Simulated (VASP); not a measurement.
# ZrS2: single point with PBE+D3(BJ)

Slab: ZrS2, a slab with vacuum.

```xyz
6
Lattice="3.5417 0.0000 0.0000 -1.7709 3.0672 0.0000 0.0000 0.0000 23.8028" Properties=species:S:1:pos:R:3 pbc="T T T"
Zr    0.0000    0.0000    6.0757
Zr    2.9514    2.3856   12.6871
S     0.0000    2.0448    7.6514
S     0.0000    2.0448    4.5000
S     2.9514    0.3408   14.2628
S     2.9514    0.3408   11.1114
```

```
Program             : VASP 6.6.1
Task                : single point
Functional          : PBE
Dispersion          : D3(BJ)
Potentials or basis : VASP PAW PBE potentials, release 64 (Zr_sv, S)
Cutoff              : 400 eV
k mesh              : 9 × 9 × 1
Occupations         : gaussian, width 0.05 eV
Spin                : no spin polarisation
```

```yaml
Largest_force: 0.053 eV/Å
Band_gap_on_the_k_mesh: 0.81 eV, indirect (least direct gap 1.12 eV)
Dispersion_energy_per_atom: -0.289 eV
```

Forces in eV/Å, atoms in the order of the input:
```
Zr   0.002 -0.001  0.049
Zr  -0.002  0.001 -0.049
S   -0.005  0.003  0.053
S    0.002 -0.001  0.005
S   -0.002  0.001 -0.005
S    0.005 -0.003 -0.053
```

Levels at points of the mesh, in eV from the valence-band top:
| k point | band 20 | band 21 | band 22 | band 23 | band 24 | band 25 | band 26 | band 27 | band 28 | band 29 |
| --- | --- | --- | --- | --- | --- | --- | --- | --- | --- | --- |
| (0.00, 0.00, 0.00) | -0.73 | -0.72 | -0.72 | -0.70 | -0.16 | 2.16 | 2.44 | 3.67 | 3.68 | 3.69 |

Wall time 7.2 min on 1 thread of Intel Xeon 6975P-C (shared host), peak memory 0.41 GiB.
